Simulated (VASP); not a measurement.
# Fe (P6_3/mmc) in VASP: notebook, part 2 of 2

VASP 6.6.1. The steps go on from the part before.

## 3. Single point, PBE

This run uses another cell than the first one, of 10.20 Å³/atom, 1.031 times its volume.

INCAR

```
PREC     = Accurate       # precision mode
ENCUT    = 520            # plane-wave cutoff, eV
EDIFF    = 1E-6           # SCF threshold, eV
ISMEAR   = 0              # smearing method
SIGMA    = 0.1            # smearing width, eV
LREAL    = F              # projectors in reciprocal space
LASPH    = T              # aspherical terms in the spheres
NELM     = 60             # most SCF steps
ALGO     = Normal         # electronic algorithm
ISIF     = 2              # what is computed and relaxed
LWAVE    = F              # write WAVECAR
LCHARG   = F              # write CHGCAR
GGA      = PE             # functional
NBANDS   = 15             # bands
```

KPOINTS

```
Automatic mesh
0
Gamma
  21 21 12
```

POSCAR

```
Fe
1.0
    2.4606378269      0.0000000000      0.0000000000
   -1.2303189135      2.1309748676      0.0000000000
    0.0000000000      0.0000000000      3.8899495695
Fe
2
Direct
    0.3333333333      0.6666666667      0.2500000000
    0.6666666667      0.3333333333      0.7500000000
```

Potentials or basis: VASP PAW PBE potentials, release 64 (Fe).

The run is started by

```
cat potpaw_PBE.64/Fe/POTCAR > POTCAR
mpirun -np 1 vasp_std > vasp.out
```

OUTCAR:

```text
PREC = Accurate
   ENCUT = 520
   EDIFF = 1E-6
   ISMEAR = 0
   LREAL = F
   LASPH = T
   NELM = 60
   ISIF = 2
   GGA = PE

 ion  position               nearest neighbor table
   1  0.333  0.667  0.250-   2 2.41   2 2.41   2 2.41   2 2.41   2 2.41   2 2.41
   2  0.667  0.333  0.750-   1 2.41   1 2.41   1 2.41   1 2.41   1 2.41   1 2.41

  LATTYP: Found a hexagonal cell.
 ALAT       =     2.4606378269
 C/A-ratio  =     1.5808704259

  Lattice vectors:

 A1 = (   2.4606378269,   0.0000000000,   0.0000000000)
 A2 = (  -1.2303189135,   2.1309748676,   0.0000000000)
 A3 = (   0.0000000000,   0.0000000000,   3.8899495695)

Analysis of symmetry for initial positions (statically):
=====================================================================
 Subroutine PRICEL returns:
 Original cell was already a primitive cell.

 Routine SETGRP: Setting up the symmetry group for a
 hexagonal supercell.

 Subroutine GETGRP returns: Found 24 space group operations
 (whereof 12 operations were pure point group operations)
 out of a pool of 24 trial point group operations.

The static configuration has the point symmetry D_3d.
 The point group associated with its full space group is D_6h.

Analysis of symmetry for dynamics (positions and initial velocities):
=====================================================================
 Subroutine PRICEL returns:
 Original cell was already a primitive cell.

 Routine SETGRP: Setting up the symmetry group for a
 hexagonal supercell.

 Subroutine GETGRP returns: Found 24 space group operations
 (whereof 12 operations were pure point group operations)
 out of a pool of 24 trial point group operations.

The dynamic configuration has the point symmetry D_3d.
 The point group associated with its full space group is D_6h.

 Subroutine INISYM returns: Found 24 space group operations
 (whereof 12 operations are pure point group operations),
 and found     1 'primitive' translations

----------------------------------------------------------------------------------------

[... 123 lines left out ...]
 non-spin polarized calculation
 Gauss-broadening in eV      SIGMA  =   0.10
  energy-cutoff  :      520.00
  volume of cell :       20.40
 maximum number of plane-waves:       566
   NGX =  9   NGY =  9   NGZ = 15

 number of electron      16.0000007 magnetization

 Free energy of the ion-electron system (eV)
  ---------------------------------------------------
  ext. energy  EPLUGINS =         0.00000000
  ---------------------------------------------------
  free energy    TOTEN  =       -16.31295100 eV

  energy without entropy =      -16.29891458  energy(sigma->0) =      -16.30593279

 E-fermi :   6.8893     XC(G=0): -13.7876

 val. band max:        6.8879834339   @ k =   0.0952   0.0952   0.3333
 cond. band min:       6.8894124988   @ k =   0.1905   0.0952   0.0833
 fundamental gap:      0.0014290649
 Fermi energy:         6.8893446220

 k-point     1 :       0.0000    0.0000    0.0000
  band No.  band energies     occupation
      1      -2.0131      2.00000
      2       1.9712      2.00000
      3       5.2459      2.00000
      4       5.2459      2.00000
      5       5.3738      2.00000
      6       5.7100      2.00000
      7       5.7100      2.00000
      8       6.0491      2.00000
      9       6.0491      2.00000
     10       7.4388      0.00000
     11       7.6000      0.00000
     12       7.6000      0.00000
     13      15.6589      0.00000
     14      28.7897      0.00000
[... 401 lines left out ...]
      2       2.9919      2.00000
      3       3.9778      2.00000
      4       4.1001      2.00000
      5       5.2673      2.00000
      6       5.3430      2.00000
      7       5.8811      2.00000
      8       6.2724      2.00000
      9       6.4904      2.00000
     10       6.9102      0.76755
     11       7.8091      0.00000
     12      12.8556      0.00000
     13      15.8965      0.00000
     14      21.4475      0.00000
     15      23.8754      0.00000

 [... further k-points ...]

------------------------ aborting loop because EDIFF is reached ----------------------------------------

  FORCE on cell =-STRESS in cart. coord.  units (eV):
  Direction    XX          YY          ZZ          XY          YZ          ZX
  --------------------------------------------------------------------------------------
  -------------------------------------------------------------------------------------
  Total       -0.0762014     -0.0762014     -0.0990661      0.0000000     -0.0000000      0.0000000
  in kB       -5.9855400     -5.9855400     -7.7815413      0.0000000     -0.0000000      0.0000000
  external PRESSURE =      -6.5842071 kB  Pullay stress =       0.0000000 kB

 VOLUME and BASIS-vectors are now :
 -----------------------------------------------------------------------------
  energy-cutoff  :      520.00
  volume of cell :       20.40
      direct lattice vectors                 reciprocal lattice vectors
     2.460637827  0.000000000  0.000000000     0.406398694  0.234634396  0.000000000
    -1.230318914  2.130974868  0.000000000     0.000000000  0.469268791  0.000000000
     0.000000000  0.000000000  3.889949570     0.000000000  0.000000000  0.257072741

 POSITION                                       TOTAL-FORCE (eV/Angst)
 -----------------------------------------------------------------------------------
     -0.00000      1.42065      0.97249         0.000000     -0.000000      0.000000
      1.23032      0.71032      2.91746        -0.000000      0.000000      0.000000
 -----------------------------------------------------------------------------------
    total drift:                               -0.000000      0.000000     -0.000000

  FREE ENERGIE OF THE ION-ELECTRON SYSTEM (eV)
  ---------------------------------------------------
  free  energy   TOTEN  =       -16.3129509996 eV

  energy  without entropy=      -16.2989145755  energy(sigma->0) =      -16.30593279
```

stdout:

```text
POSCAR found type information on POSCAR Fe
 POSCAR found :  1 types and       2 ions
 scaLAPACK will be used
 LDA part: xc-table for (Slater+PW92), standard interpolation
 POSCAR, INCAR and KPOINTS ok, starting setup
 FFT: planning ... GRIDC
 FFT: planning ... GRID_SOFT
 FFT: planning ... GRID
 WAVECAR not read
 entering main loop
```

Run time: 48 s. Hardware: 1 thread of Intel Xeon 6975P-C (Granite Rapids), shared host; peak memory 0.19 GiB.

Results:

| Property | Result |
| --- | --- |
| Free energy | -16.3130 eV |
| Pressure | -0.7 GPa |
| Band gap on the k mesh | zero (band 8 reaches 7.79 eV, above the bottom of band 9 at 5.92 eV) |

Stress tensor (GPa, compression positive):
```
-0.60  0.00  0.00
 0.00 -0.60  0.00
 0.00  0.00 -0.78
```

Levels at points of the mesh, in eV from the Fermi level:
| k point | band 6 | band 7 | band 8 | band 9 | band 10 | band 11 |
| --- | --- | --- | --- | --- | --- | --- |
| (0.00, 0.00, 0.00) | -1.18 | -1.18 | -0.84 | -0.84 | 0.55 | 0.71 |
| (0.00, 0.00, 0.50) | -1.76 | -1.76 | -1.76 | 0.32 | 0.32 | 0.32 |

Caveat: the run has no spin polarisation. Spin polarisation is off, so any magnetic state and its effect on volume and gap are missing.

## 4. Single point, PBE (volume scaled by 1.03, then relaxed in part)

INCAR

```
PREC     = Accurate       # precision mode
ENCUT    = 520            # plane-wave cutoff, eV
EDIFF    = 1E-6           # SCF threshold, eV
ISMEAR   = 0              # smearing method
SIGMA    = 0.1            # smearing width, eV
LREAL    = False          # projectors in reciprocal space
LASPH    = True           # aspherical terms in the spheres
NELM     = 60             # most SCF steps
ALGO     = Fast           # electronic algorithm
ISIF     = 2              # what is computed and relaxed
LWAVE    = False          # write WAVECAR
LCHARG   = False          # write CHGCAR
GGA      = PE             # functional
NBANDS   = 15             # bands
```

KPOINTS

```
regular mesh
0
Gamma
  21 21 12
```

POSCAR

```
Fe
1.0
    2.4856925805      0.0000000000      0.0000000000
   -1.2428462902      2.1526729207      0.0000000000
    0.0000000000      0.0000000000      3.9262844123
Fe
2
Direct
    0.3333333333      0.6666666667      0.2500000000
    0.6666666667      0.3333333333      0.7500000000
```

The run is started by

```
cat potpaw_PBE.64/Fe/POTCAR > POTCAR
mpirun -np 1 vasp_std > vasp.out
```

Wall time 50 s (1 thread of Intel Xeon 6975P-C (Granite Rapids), shared host); peak memory 0.2 GiB.

Results (log left out):

```yaml
Free_energy: -16.2949 eV
Pressure: -8.4 GPa
Band_gap_on_the_k_mesh: zero (band 8 reaches 7.41 eV, above the bottom of band 9 at 5.62 eV)
```

Stress tensor (GPa, compression positive):
```
-8.36  0.00  0.00
 0.00 -8.36  0.00
 0.00  0.00 -8.53
```

Levels at points of the mesh, in eV from the Fermi level:
```csv
k point,band 4,band 5,band 6,band 7,band 8,band 9,band 10,band 11,band 12,band 13
"(0.00, 0.00, 0.00)",-1.57,-1.45,-1.13,-1.13,-0.81,-0.81,0.55,0.68,0.68,8.49
"(0.00, 0.00, 0.50)",-1.98,-1.69,-1.69,-1.69,-1.69,0.31,0.31,0.31,0.31,16.83
```

Caveat: the cell differs from its parent crystal (volume scaled by 1.03, then relaxed in part); the run has no spin polarisation. Spin polarisation is off, so any magnetic state and its effect on volume and gap are missing.

## 5. Summary

```csv
cell,gap on the mesh (eV),pressure (GPa)
"a = 2.435, b = 2.435, c = 3.853 Å, angles 90.0, 90.0, 120.0°, 2 atoms",none,8.7
"a = 2.461, b = 2.461, c = 3.890 Å, angles 90.0, 90.0, 120.0°, 2 atoms",none,-0.7
"a = 2.486, b = 2.486, c = 3.926 Å, angles 90.0, 90.0, 120.0°, 2 atoms",none,-8.4
```

Alike in all rows: task single point; level PBE; potentials or basis VASP PAW PBE potentials, release 64 (Fe); no spin polarisation; k mesh 21 × 21 × 12; cutoff (eV) 520; smearing gaussian 0.1 eV.

Caveats: the run has no spin polarisation.

Total energies depend on the potentials used, so only differences within one code and one set of settings carry meaning.
